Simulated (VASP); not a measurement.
# SiC (P6_3mc) in VASP: notebook, part 3 of 3

VASP 6.6.1. The steps go on from the part before.

## 5. Relaxation of the atoms, LDA (strained cell)

The input, INCAR:

```
SYSTEM = SiC
PREC = Accurate
ENCUT = 520
EDIFF = 1E-7
ISMEAR = 0
SIGMA = 0.02
LREAL = .FALSE.
LASPH = .TRUE.
NELM = 120
ALGO = Normal
ISIF = 2
LWAVE = .FALSE.
LCHARG = .FALSE.
GGA = CA
IBRION = 2
NSW = 60
EDIFFG = -0.002
GGA_COMPAT = .FALSE.
NELMIN = 4
```

The input, KPOINTS:

```
regular mesh
0
G
  9 9 6
  0 0 0
```

The input, POSCAR:

```
SiC
1.0
    3.0258733971      0.0000000000      0.0000000000
   -1.5129366985      2.6204832305      0.0000000000
    0.0000000000      0.0000000000      4.9658050773
Si C
2 2
Direct
    0.3333333333      0.6666666667     -0.0004062104
    0.6666666667      0.3333333333      0.4995937896
    0.3333333333      0.6666666667      0.3754062104
    0.6666666667      0.3333333333      0.8754062104
```

Potentials or basis: VASP PAW LDA potentials, release 64 (Si, C).

Command:

```console
cat potpaw_LDA.64/Si/POTCAR potpaw_LDA.64/C/POTCAR > POTCAR
mpirun -np 1 vasp_std > vasp.out
```

OUTCAR:

```text
SYSTEM = SiC
   PREC = Accurate
   ENCUT = 520
   EDIFF = 1E-7
   ISMEAR = 0
   LREAL = .FALSE.
   LASPH = .TRUE.
   NELM = 120
   ISIF = 2
   GGA = CA
   IBRION = 2
   NSW = 60
   EDIFFG = -0.002
   NELMIN = 4

 ion  position               nearest neighbor table
   1  0.333  0.667  1.000-   4 1.85   4 1.85   4 1.85   3 1.87   2 3.04   2 3.04   2 3.04   2 3.04
                             2 3.04   2 3.04
   2  0.667  0.333  0.500-   3 1.85   3 1.85   3 1.85   4 1.87   1 3.04   1 3.04   1 3.04   1 3.04
                             1 3.04   1 3.04
   3  0.333  0.667  0.375-   2 1.85   2 1.85   2 1.85   1 1.87
   4  0.667  0.333  0.875-   1 1.85   1 1.85   1 1.85   2 1.87

  LATTYP: Found a hexagonal cell.
 ALAT       =     3.0258733971
 C/A-ratio  =     1.6411146223

  Lattice vectors:

 A1 = (   3.0258733971,   0.0000000000,   0.0000000000)
 A2 = (  -1.5129366985,   2.6204832305,   0.0000000000)
 A3 = (   0.0000000000,   0.0000000000,   4.9658050773)

Analysis of symmetry for initial positions (statically):
=====================================================================
 Subroutine PRICEL returns:
 Original cell was already a primitive cell.

 Routine SETGRP: Setting up the symmetry group for a
 hexagonal supercell.

 Subroutine GETGRP returns: Found 12 space group operations
 (whereof  6 operations were pure point group operations)
[... 247 lines left out ...]

 number of electron      15.9999999 magnetization

 Free energy of the ion-electron system (eV)
  ---------------------------------------------------
  ext. energy  EPLUGINS =         0.00000000
  ---------------------------------------------------
  free energy    TOTEN  =       -33.24484865 eV

  energy without entropy =      -33.24484865  energy(sigma->0) =      -33.24484865

 E-fermi :   8.9208     XC(G=0): -11.7618

 val. band max:        8.7898073295   @ k =   0.0000   0.0000   0.0000
 cond. band min:      10.8496372904   @ k =   0.3333   0.3333   0.0000
 fundamental gap:      2.0598299608
 Fermi energy:         8.9208155359

 k-point     1 :       0.0000    0.0000    0.0000
  band No.  band energies     occupation
      1      -7.0878      2.00000
      2      -3.2818      2.00000
      3      -0.2166      2.00000
      4       7.4510      2.00000
      5       7.4510      2.00000
      6       8.6717      2.00000
      7       8.7898      2.00000
      8       8.7898      2.00000
      9      13.9726      0.00000
     10      15.5183      0.00000
     11      15.6377      0.00000
     12      15.6377      0.00000
[... 331 lines left out ...]
 k-point    24 :       0.3333    0.3333    0.1667
  band No.  band energies     occupation
      1      -2.2431      2.00000
      2      -2.2431      2.00000
      3       1.8528      2.00000
      4       1.9591      2.00000
      5       1.9591      2.00000
      6       4.4260      2.00000
      7       5.3133      2.00000
      8       5.3133      2.00000
      9      11.4672      0.00000
     10      16.4514      0.00000
     11      16.4514      0.00000
     12      16.8813      0.00000

 [... further k-points ...]

------------------------ aborting loop because EDIFF is reached ----------------------------------------

  FORCE on cell =-STRESS in cart. coord.  units (eV):
  Direction    XX          YY          ZZ          XY          YZ          ZX
  --------------------------------------------------------------------------------------
  -------------------------------------------------------------------------------------
  Total        1.9223102      1.9223102      1.8944929      0.0000000      0.0000000     -0.0000000
  in kB       78.2189983     78.2189983     77.0871085      0.0000000      0.0000000     -0.0000000
  external PRESSURE =      77.8417017 kB  Pullay stress =       0.0000000 kB
[... 19 lines left out ...]
  FREE ENERGIE OF THE ION-ELECTRON SYSTEM (eV)
  ---------------------------------------------------
  free  energy   TOTEN  =       -33.2448486536 eV

  energy  without entropy=      -33.2448486536  energy(sigma->0) =      -33.24484865

 reached required accuracy - stopping structural energy minimisation
```

It took 27 s on 1 thread of Intel Xeon (Emerald Rapids), shared host; peak memory 0.15 GiB.

Results:

```
Free energy               : -33.2448 eV
Energy gained by relaxing : 0.0 meV/atom
Ionic steps               : 3
Pressure after relaxing   : 7.8 GPa
Band gap on the k mesh    : 2.06 eV (least direct gap 4.01 eV)
```

Final structure:
```yaml
crystal:
  lattice:
    - [3.02587, 0.00000, 0.00000]
    - [-1.51294, 2.62048, 0.00000]
    - [0.00000, 0.00000, 4.96581]
  atoms:
    - { symbol: Si, position: [0.33333, 0.66667, 0.99962] }
    - { symbol: Si, position: [0.66667, 0.33333, 0.49962] }
    - { symbol: C, position: [0.33333, 0.66667, 0.37538] }
    - { symbol: C, position: [0.66667, 0.33333, 0.87538] }
```

Levels at points of the mesh, in eV from the valence-band top:
```csv
k point,band 4,band 5,band 6,band 7,band 8,band 9,band 10,band 11,band 12
"(0.00, 0.00, 0.00)",-1.34,-1.34,-0.12,0.00,0.00,5.18,6.73,6.85,6.85
"(0.00, 0.00, 0.50)",-4.52,-0.72,-0.72,-0.72,-0.72,6.26,6.26,7.51,7.51
```

Caveat: the cell differs from its parent crystal (strained cell). A k mesh can miss the band edges.

## 6. Summary

```csv
task,cell,cutoff (eV),smearing,gap on the mesh (eV),pressure (GPa)
single point,"a = 3.026, b = 3.026, c = 4.966 Å, angles 90.0, 90.0, 120.0°, 4 atoms",600,gaussian 0.02 eV,2.06,7.6
single point,"a = 3.026, b = 3.026, c = 4.966 Å, angles 90.0, 90.0, 120.0°, 4 atoms",600,gaussian 0.01 eV,2.06,7.6
relaxation of the atoms,"atoms relaxed from a = 3.026, b = 3.026, c = 4.966 Å, angles 90.0, 90.0, 120.0°, 4 atoms",520,gaussian 0.02 eV,2.06,7.8
```

Alike in all rows: level LDA; potentials or basis VASP PAW LDA potentials, release 64 (Si, C); no spin polarisation; k mesh 9 × 9 × 6.

Caveats: the cell stands under pressure (at least some runs).

Absolute energies hang on the potentials; compare differences alone.
